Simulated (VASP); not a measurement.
Write the native input for VASP 6.6.1 that does the following.

| Quantity | Value |
| --- | --- |
| Task | single point |
| Functional | r2SCAN |
| Potentials or basis | VASP PAW PBE potentials, release 64 (Mg) |
| Cutoff | 660 eV |
| k mesh | 9 × 9 × 9 |
| Occupations | fermi-dirac, width 0.1 eV |
| Spin | no spin polarisation |
| Dipole correction | no |
| Further INCAR settings | ALGO = Normal; EDIFF = 1e-06; NBANDS = 7 |

Crystal: Mg.

```xyz
1
Lattice="0.0000 2.2470 2.2470 2.2470 0.0000 2.2470 2.2470 2.2470 0.0000" Properties=species:S:1:pos:R:3 pbc="T T T"
Mg    0.0000    0.0000    0.0000
```

This isn't the form of Mg at room conditions, which is hcp.

The input as run:

POSCAR

```
Mg
1.0
    0.0000000000      2.2469820885      2.2469820885
    2.2469820885      0.0000000000      2.2469820885
    2.2469820885      2.2469820885      0.0000000000
Mg
1
Direct
    0.0000000000      0.0000000000      0.0000000000
```

INCAR.step1

```
SYSTEM = Mg
ALGO     = Normal         ! electronic algorithm
EDIFF    = 1E-5           ! SCF threshold, eV
ENCUT    = 660            ! plane-wave cutoff, eV
GGA      = PE             ! functional
GGA_COMPAT= .FALSE.      
ISMEAR   = -1             ! smearing method
LASPH    = .TRUE.         ! aspherical terms in the spheres
LCHARG   = .FALSE.        ! write CHGCAR
LREAL    = .FALSE.        ! projectors in reciprocal space
LWAVE    = .TRUE.         ! write WAVECAR
NBANDS   = 7              ! bands
NELM     = 120            ! most SCF steps
PREC     = Accurate       ! precision mode
SIGMA    = 0.1            ! smearing width, eV
```

INCAR.step2

```
SYSTEM = Mg
ALGO     = Normal         ! electronic algorithm
EDIFF    = 1E-6           ! SCF threshold, eV
ENCUT    = 660            ! plane-wave cutoff, eV
GGA_COMPAT= .FALSE.      
ISIF     = 2              ! what is computed and relaxed
ISMEAR   = -1             ! smearing method
ISTART   = 1            
LASPH    = .TRUE.         ! aspherical terms in the spheres
LCHARG   = .FALSE.        ! write CHGCAR
LMIXTAU  = .TRUE.       
LREAL    = .FALSE.        ! projectors in reciprocal space
LWAVE    = .FALSE.        ! write WAVECAR
METAGGA  = R2SCAN         ! meta-GGA
NBANDS   = 7              ! bands
NELM     = 120            ! most SCF steps
PREC     = Accurate       ! precision mode
SIGMA    = 0.1            ! smearing width, eV
```

KPOINTS

```
k-points
0
G
  9 9 9
  0 0 0
```

Potentials or basis: VASP PAW PBE potentials, release 64 (Mg).

Command:

```console
$ cat potpaw_PBE.64/Mg/POTCAR > POTCAR
$ cp INCAR.step1 INCAR
$ mpirun -np 1 vasp_std > vasp.out
$ cp INCAR.step2 INCAR
$ mpirun -np 1 vasp_std > vasp.out
```

It gave:

| Property | Result |
| --- | --- |
| Pressure | -0.3 GPa |
| Band gap on the k mesh | zero (bands 1 and 2 overlap by 1.39 eV) |

Caveat: the PAW data sets were made with another functional, which shifts forces and pressure a little.

It took 68 s on 1 thread of Intel Xeon 8259CL, on a shared host, peak memory 0.16 GiB.
